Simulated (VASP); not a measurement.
Wanted: the native input for a VASP 6.6.1 run.

* Task: electric field gradients
* Functional: LDA
* Potentials or basis: VASP PAW LDA potentials, release 64 (Hf_pv)
* Cutoff: 400 eV
* k mesh: 13 × 13 × 13
* Occupations: fermi-dirac, width 0.03 eV
* Spin: no spin polarisation
* Dipole correction: no
* Further INCAR settings: ALGO = Normal; EDIFF = 1e-08; NBANDS = 11

The structure of Hf lies in POSCAR:

```
Hf
1.0
    0.0000000000      2.2422000000      2.2200000000
    2.2422000000      0.0000000000      2.2200000000
    2.2422000000      2.2422000000      0.0000000000
Hf
1
Direct
    0.0000000000      0.0000000000      0.0000000000
```

This cell differs from its parent crystal: equal xx and yy strain of +1 %.

The input as run:

INCAR

```
SYSTEM = Hf
PREC     = Accurate       ! precision mode
ENCUT    = 400            ! plane-wave cutoff, eV
EDIFF    = 1E-8           ! SCF threshold, eV
ISMEAR   = -1             ! smearing method
SIGMA    = 0.03           ! smearing width, eV
LREAL    = .False.        ! projectors in reciprocal space
LASPH    = .True.         ! aspherical terms in the spheres
NELM     = 120            ! most SCF steps
ALGO     = Normal         ! electronic algorithm
ISIF     = 2              ! what is computed and relaxed
LWAVE    = .False.        ! write WAVECAR
LCHARG   = .False.        ! write CHGCAR
LEFG     = .True.       
NBANDS   = 11             ! bands
GGA_COMPAT= .False.
```

KPOINTS

```
regular mesh
0
Gamma
  13 13 13
  0 0 0
```

Potentials or basis: VASP PAW LDA potentials, release 64 (Hf_pv).

The run is started by

```console
$ cat potpaw_LDA.64/Hf_pv/POTCAR > POTCAR
$ mpirun -np 1 vasp_std > vasp.out
```

It gave:

The pressure is -7.5 GPa, the band gap on the k mesh is zero (bands 5 and 6 overlap by 1.86 eV) and the largest electric field gradient by atom is Hf +10.5 V/Å².

Caveat: the cell differs from its parent crystal (equal xx and yy strain of +1 %); the cell stands under tension; without QUAD_EFG the Cq values of the log hold for a quadrupole moment of 1 mb, not for the nuclei; spin-orbit coupling is left out, which moves the levels of the heavy elements.

It took 31 s on 1 thread of Intel Xeon 8481C (shared host), peak memory 0.15 GiB.
